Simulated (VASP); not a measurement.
# MgSe (P6_3mc) in VASP: further runs, part 2 of 2

VASP 6.6.1. Earlier steps stand in the parts before.

## 3. Single point, PBEsol

Contents of INCAR:

```
PREC = Accurate ; ENCUT = 600
EDIFF = 1E-6 ; ISMEAR = 0
SIGMA = 0.05 ; LREAL = False
LASPH = True ; NELM = 120
ALGO = Normal ; ISIF = 2
LWAVE = False ; LCHARG = True
GGA = PS ; LELF = True
LVHAR = True ; NBANDS = 16
GGA_COMPAT = False
```

Contents of KPOINTS:

```
Automatic mesh
0
Gamma
  6 6 4
```

Contents of POSCAR:

```
MgSe
1.0
    4.2779144554      0.0000000000      0.0000000000
   -2.1389572277      3.7047825936      0.0000000000
    0.0000000000      0.0000000000      6.6008220047
Mg Se
2 2
Direct
    0.6666666667      0.3333333333      0.5270945305
    0.3333333333      0.6666666667      1.0270945305
    0.6666666667      0.3333333333      0.8773908112
    0.3333333333      0.6666666667      0.3773908112
```

Potentials or basis: VASP PAW PBE potentials, release 64 (Mg, Se).

Launch:

```console
> cat potpaw_PBE.64/Mg/POTCAR potpaw_PBE.64/Se/POTCAR > POTCAR
> mpirun -np 1 vasp_std > vasp.out
```

OUTCAR:

```text
PREC = Accurate
   ENCUT = 600
   EDIFF = 1E-6
   ISMEAR = 0
   LREAL = False
   LASPH = True
   NELM = 120
   ISIF = 2
   GGA = PS

 ion  position               nearest neighbor table
   1  0.667  0.333  0.527-   3 2.31   4 2.66   4 2.66   4 2.66
   2  0.333  0.667  0.027-   4 2.31   3 2.66   3 2.66   3 2.66
   3  0.667  0.333  0.877-   1 2.31   2 2.66   2 2.66   2 2.66
   4  0.333  0.667  0.377-   2 2.31   1 2.66   1 2.66   1 2.66

  LATTYP: Found a hexagonal cell.
 ALAT       =     4.2779144554
 C/A-ratio  =     1.5430000000

  Lattice vectors:

 A1 = (   4.2779144554,   0.0000000000,   0.0000000000)
 A2 = (  -2.1389572277,   3.7047825936,   0.0000000000)
 A3 = (   0.0000000000,   0.0000000000,   6.6008220047)

Analysis of symmetry for initial positions (statically):
=====================================================================
 Subroutine PRICEL returns:
 Original cell was already a primitive cell.

 Routine SETGRP: Setting up the symmetry group for a
 hexagonal supercell.

 Subroutine GETGRP returns: Found 12 space group operations
[... 167 lines left out ...]

 E-fermi :   0.8815     XC(G=0):  -8.3520

 val. band max:        0.6668483341   @ k =   0.0000   0.0000   0.0000
 cond. band min:       3.2052948831   @ k =   0.0000   0.0000   0.0000
 fundamental gap:      2.5384465490
 Fermi energy:         0.8815229456

 k-point     1 :       0.0000    0.0000    0.0000
  band No.  band energies     occupation
      1     -11.0757      2.00000
      2     -10.3997      2.00000
      3      -2.8050      2.00000
      4       0.1229      2.00000
      5       0.1229      2.00000
      6       0.4635      2.00000
[... 376 lines left out ...]
      3      -2.2691      2.00000
      4      -2.2691      2.00000
      5      -1.2359      2.00000
      6      -1.2359      2.00000
[... 8 lines left out ...]
     15       9.4025      0.00000
     16       9.4025      0.00000

------------------------ aborting loop because EDIFF is reached ----------------------------------------

  FORCE on cell =-STRESS in cart. coord.  units (eV):
  Direction    XX          YY          ZZ          XY          YZ          ZX
  --------------------------------------------------------------------------------------
  -------------------------------------------------------------------------------------
  Total       -1.7606213     -1.7606213      7.3999660      0.0000000      0.0000000      0.0000000
  in kB      -26.9639616    -26.9639616    113.3306708      0.0000000      0.0000000      0.0000000
  external PRESSURE =      19.8009159 kB  Pullay stress =       0.0000000 kB

 VOLUME and BASIS-vectors are now :
 -----------------------------------------------------------------------------
  energy-cutoff  :      600.00
  volume of cell :      104.61
      direct lattice vectors                 reciprocal lattice vectors
     4.277914455  0.000000000  0.000000000     0.233758765  0.134960686  0.000000000
    -2.138957228  3.704782594  0.000000000     0.000000000  0.269921372  0.000000000
     0.000000000  0.000000000  6.600822005     0.000000000  0.000000000  0.151496283

 POSITION                                       TOTAL-FORCE (eV/Angst)
 -----------------------------------------------------------------------------------
      2.13896      1.23493      3.47926         0.000000      0.000000     -1.996153
     -0.00000      2.46986      0.17885         0.000000      0.000000     -1.996153
      2.13896      1.23493      5.79150        -0.000000     -0.000000      1.996153
     -0.00000      2.46986      2.49109        -0.000000      0.000000      1.996153
 -----------------------------------------------------------------------------------
    total drift:                               -0.000000     -0.000000     -0.000376

  FREE ENERGIE OF THE ION-ELECTRON SYSTEM (eV)
  ---------------------------------------------------
  free  energy   TOTEN  =       -15.5896433630 eV

  energy  without entropy=      -15.5896433630  energy(sigma->0) =      -15.58964336
```

OSZICAR:

```text
N       E                     dE             d eps       ncg     rms          rms(c)
DAV:   1     0.674866001645E+02    0.67487E+02   -0.64032E+03   672   0.903E+02
DAV:   2    -0.100353842756E+02   -0.77522E+02   -0.70946E+02   928   0.132E+02
DAV:   3    -0.163057070218E+02   -0.62703E+01   -0.62455E+01   904   0.419E+01
DAV:   4    -0.163707183456E+02   -0.65011E-01   -0.65003E-01   792   0.516E+00
DAV:   5    -0.163713571008E+02   -0.63876E-03   -0.63875E-03   864   0.525E-01    0.428E+00
DAV:   6    -0.156798040909E+02    0.69155E+00   -0.82703E-01   728   0.402E+00    0.255E+00
DAV:   7    -0.155867075154E+02    0.93097E-01   -0.34730E-01   864   0.261E+00    0.133E+00
DAV:   8    -0.155899950794E+02   -0.32876E-02   -0.15699E-02   712   0.703E-01    0.403E-01
DAV:   9    -0.155894405666E+02    0.55451E-03   -0.71430E-04   872   0.153E-01    0.159E-01
DAV:  10    -0.155896616947E+02   -0.22113E-03   -0.78818E-04   720   0.123E-01    0.508E-02
DAV:  11    -0.155896389408E+02    0.22754E-04   -0.80663E-05   888   0.418E-02    0.107E-02
DAV:  12    -0.155896423821E+02   -0.34413E-05   -0.43070E-06   792   0.113E-02    0.375E-03
DAV:  13    -0.155896433630E+02   -0.98087E-06   -0.26225E-06   776   0.824E-03
   1 F= -.15589643E+02 E0= -.15589643E+02  d E =-.386613E-11
```

stdout:

```text
POSCAR found type information on POSCAR MgSe
 POSCAR found :  2 types and       4 ions
 scaLAPACK will be used
 -----------------------------------------------------------------------------
|                                                                             |
|                                                                             |
|     You enforced a specific xc type in the INCAR file but a different       |
|     I HOPE YOU KNOW WHAT YOU ARE DOING!                                     |
|                                                                             |
 -----------------------------------------------------------------------------

 LDA part: xc-table for (Slater+PW92), standard interpolation
 POSCAR, INCAR and KPOINTS ok, starting setup
 FFT: planning ... GRIDC
 FFT: planning ... GRID_SOFT
 FFT: planning ... GRID
 WAVECAR not read
 entering main loop
```

It took 20 s on 1 thread of Intel Xeon 6975P-C (Granite Rapids), shared host; peak memory 0.25 GiB.

What came out:

- Free energy: -15.5896 eV
- Pressure: 2.0 GPa
- Largest force: 1.996 eV/Å
- Band gap on the k mesh: 2.54 eV

Forces in eV/Å, atoms in the order of the input:
```
Mg   0.000  0.000 -1.996
Mg   0.000  0.000 -1.996
Se   0.000  0.000  1.996
Se   0.000  0.000  1.996
```

Stress tensor (GPa, compression positive):
```
-2.70  0.00  0.00
 0.00 -2.70  0.00
 0.00  0.00 11.33
```

Caveat: the stress differs along the axes, from -3 to 11 GPa; the PAW data sets were made with another functional, which shifts forces and pressure a little.

## 4. Single point, PBEsol

Contents of INCAR:

```
SYSTEM = MgSe
PREC = Accurate ; ENCUT = 600
EDIFF = 1E-6 ; ISMEAR = 0
SIGMA = 0.05 ; LREAL = .False.
LASPH = .True. ; NELM = 120
ALGO = Normal ; ISIF = 2
LWAVE = .False. ; LCHARG = .True.
GGA = PS ; LELF = .True.
LVHAR = .True. ; NBANDS = 16
GGA_COMPAT = .False.
```

Contents of KPOINTS:

```
regular mesh
0
Gamma
  6 6 4
  0 0 0
```

Edit POSCAR of step 3 so:

```diff
@@ -8,4 +8,4 @@
 Direct
-    0.6666666667      0.3333333333      0.5270945305
-    0.3333333333      0.6666666667      1.0270945305
+    0.6666666667      0.3333333333      0.4681238471
+    0.3333333333      0.6666666667      0.9681238471
     0.6666666667      0.3333333333      0.8773908112
```

Launch:

```console
> cat potpaw_PBE.64/Mg/POTCAR potpaw_PBE.64/Se/POTCAR > POTCAR
> mpirun -np 1 vasp_std > vasp.out
```

It took 20 s on 1 thread of Intel Xeon 6975P-C (Granite Rapids), shared host; peak memory 0.25 GiB.

The run converged. Its results:

```
Free energy            : -15.9628 eV
Pressure               : -0.1 GPa
Largest force          : 0.412 eV/Å
Band gap on the k mesh : 2.16 eV
```

Forces in eV/Å, atoms in the order of the input:
```
Mg   0.000  0.000  0.412
Mg   0.000  0.000  0.412
Se   0.000  0.000 -0.412
Se   0.000  0.000 -0.412
```

Stress tensor (GPa, compression positive):
```
 0.68  0.00  0.00
 0.00  0.68  0.00
 0.00  0.00 -1.80
```

Levels at points of the mesh, in eV from the valence-band top:
```tsv
k point	band 4	band 5	band 6	band 7	band 8	band 9	band 10	band 11	band 12	band 13
(0.00, 0.00, 0.00)	-1.11	-1.11	-0.59	-0.59	0.00	2.16	3.17	6.12	6.12	7.18
(0.50, 0.00, 0.00)	-2.95	-2.18	-1.79	-1.15	-0.91	3.50	4.20	4.97	6.52	7.48
(0.00, 0.00, 0.50)	-2.18	-0.86	-0.86	-0.86	-0.86	3.63	3.63	6.31	6.31	6.31
(0.50, 0.00, 0.50)	-3.61	-1.40	-1.40	-1.00	-1.00	3.64	3.64	5.10	5.10	8.30
```

Caveat: the PAW data sets were made with another functional, which shifts forces and pressure a little.

## 5. Single point, PBEsol

Contents of INCAR:

```
ALGO = Normal ; EDIFF = 1E-6
ENCUT = 600 ; GGA = PS
GGA_COMPAT = F ; ISIF = 2
ISMEAR = 0 ; LASPH = T
LCHARG = F ; LREAL = F
LWAVE = F ; NBANDS = 16
NELM = 120 ; PREC = Accurate
SIGMA = 0.05
```

Contents of KPOINTS:

```
k-points
0
Gamma
  6 6 4
```

Contents of POSCAR:

```
MgSe
1.0
    4.1652712019      0.0000000000      0.0000000000
   -2.0826356009      3.6072306745      0.0000000000
    0.0000000000      0.0000000000      6.9626673410
Mg Se
2 2
Direct
    0.6666666667      0.3333333333      0.4681238471
    0.3333333333      0.6666666667      0.9681238471
    0.6666666667      0.3333333333      0.8773908112
    0.3333333333      0.6666666667      0.3773908112
```

Launch:

```console
> cat potpaw_PBE.64/Mg/POTCAR potpaw_PBE.64/Se/POTCAR > POTCAR
> mpirun -np 1 vasp_std > vasp.out
```

Wall time 20 s (1 thread of Intel Xeon 6975P-C (Granite Rapids), shared host); peak memory 0.25 GiB.

It converged, with:

```yaml
Free_energy: -15.7897 eV
Pressure: 1.2 GPa
Largest_force: 0.726 eV/Å
Band_gap_on_the_k_mesh: 2.34 eV
```

Forces on the atoms (eV/Å):
```
Mg   0.000  0.000  0.726
Mg   0.000  0.000  0.726
Se   0.000  0.000 -0.726
Se   0.000  0.000 -0.726
```

Stress tensor (GPa, compression positive):
```
 3.69  0.00  0.00
 0.00  3.69  0.00
 0.00  0.00 -3.65
```

Levels at points of the mesh, in eV from the valence-band top:
```
           k point  band 4  band 5  band 6  band 7  band 8  band 9  band 10  band 11  band 12  band 13
(0.00, 0.00, 0.00)   -0.77   -0.77   -0.40   -0.40    0.00    2.34     3.72     6.60     6.60     6.84
(0.50, 0.00, 0.00)   -2.99   -1.89   -1.48   -0.91   -0.83    3.90     4.29     4.85     6.96     7.21
(0.00, 0.00, 0.50)   -2.07   -0.59   -0.59   -0.59   -0.59    3.92     3.92     6.65     6.65     6.79
(0.50, 0.00, 0.50)   -3.46   -1.18   -1.18   -0.93   -0.93    3.75     3.75     5.12     5.12     8.54
```

Caveat: the stress differs along the axes, from -4 to 4 GPa; the PAW data sets were made with another functional, which shifts forces and pressure a little.

## 6. Single point, PBEsol

Contents of INCAR:

```
SYSTEM = MgSe
PREC = Accurate
ENCUT = 600
EDIFF = 1E-6
ISMEAR = 0
SIGMA = 0.05
LREAL = .FALSE.
LASPH = .TRUE.
NELM = 120
ALGO = Normal
ISIF = 2
LWAVE = .FALSE.
LCHARG = .FALSE.
GGA = PS
NBANDS = 16
GGA_COMPAT = .FALSE.
```

Contents of KPOINTS:

```
regular mesh
0
G
  6 6 4
  0 0 0
```

Edit POSCAR of step 5 so:

```diff
@@ -8,4 +8,4 @@
 Direct
-    0.6666666667      0.3333333333      0.4681238471
-    0.3333333333      0.6666666667      0.9681238471
+    0.6666666667      0.3333333333      0.5270945305
+    0.3333333333      0.6666666667      1.0270945305
     0.6666666667      0.3333333333      0.8773908112
```

Potentials or basis: VASP PAW PBE potentials, release 64 (Mg, Se).

Launch:

```console
> cat potpaw_PBE.64/Mg/POTCAR potpaw_PBE.64/Se/POTCAR > POTCAR
> mpirun -np 1 vasp_std > vasp.out
```

It took 20 s on 1 thread of Intel Xeon 6975P-C (Granite Rapids), shared host; peak memory 0.25 GiB.

It converged, with:

- Free energy: -15.8944 eV
- Pressure: 0.3 GPa
- Largest force: 0.935 eV/Å
- Band gap on the k mesh: 2.37 eV

Forces on the atoms (eV/Å):
```
Mg   0.000  0.000 -0.935
Mg   0.000  0.000 -0.935
Se   0.000  0.000  0.935
Se   0.000  0.000  0.935
```

Stress tensor (GPa, compression positive):
```
-0.99  0.00  0.00
 0.00 -0.99  0.00
 0.00  0.00  2.87
```

Levels at points of the mesh, in eV from the valence-band top:
```csv
k point,band 4,band 5,band 6,band 7,band 8,band 9,band 10,band 11,band 12,band 13
"(0.00, 0.00, 0.00)",-0.48,-0.40,-0.40,0.00,0.00,2.37,3.99,6.85,6.85,6.99
"(0.50, 0.00, 0.00)",-2.61,-2.25,-1.32,-1.16,-0.41,4.11,4.31,4.79,6.52,7.51
"(0.00, 0.00, 0.50)",-2.43,-0.21,-0.21,-0.21,-0.21,4.05,4.05,6.62,6.62,7.03
"(0.50, 0.00, 0.50)",-3.25,-1.18,-1.18,-0.82,-0.82,3.70,3.70,5.46,5.46,8.16
```

Caveat: the PAW data sets were made with another functional, which shifts forces and pressure a little.

## 7. Summary

```csv
cell,gap on the mesh (eV),pressure (GPa),largest force (eV/Å)
"a = 4.278, b = 4.278, c = 6.601 Å, angles 90.0, 90.0, 120.0°, 4 atoms, atomic positions A",2.46,6.9,5.28
"a = 4.278, b = 4.278, c = 6.601 Å, angles 90.0, 90.0, 120.0°, 4 atoms, atomic positions B",2.54,2.0,2.00
"a = 4.278, b = 4.278, c = 6.601 Å, angles 90.0, 90.0, 120.0°, 4 atoms, atomic positions C",2.16,-0.1,0.41
"a = 4.165, b = 4.165, c = 6.963 Å, angles 90.0, 90.0, 120.0°, 4 atoms, atomic positions C",2.34,1.2,0.73
"a = 4.165, b = 4.165, c = 6.963 Å, angles 90.0, 90.0, 120.0°, 4 atoms, atomic positions B",2.37,0.3,0.93
```

Alike in all rows: task single point; level PBEsol; potentials or basis VASP PAW PBE potentials, release 64 (Mg, Se); no spin polarisation; k mesh 6 × 6 × 4; cutoff (eV) 600; smearing gaussian 0.05 eV.

Caveats: the PAW data sets were made with another functional, which shifts forces and pressure a little; the stress differs along the axes, from -4 to 28 GPa (at least some runs); the stress differs along the axes, from -3 to 11 GPa (at least some runs); the stress differs along the axes, from -4 to 4 GPa (at least some runs).

Absolute energies hang on the potentials; compare differences alone.
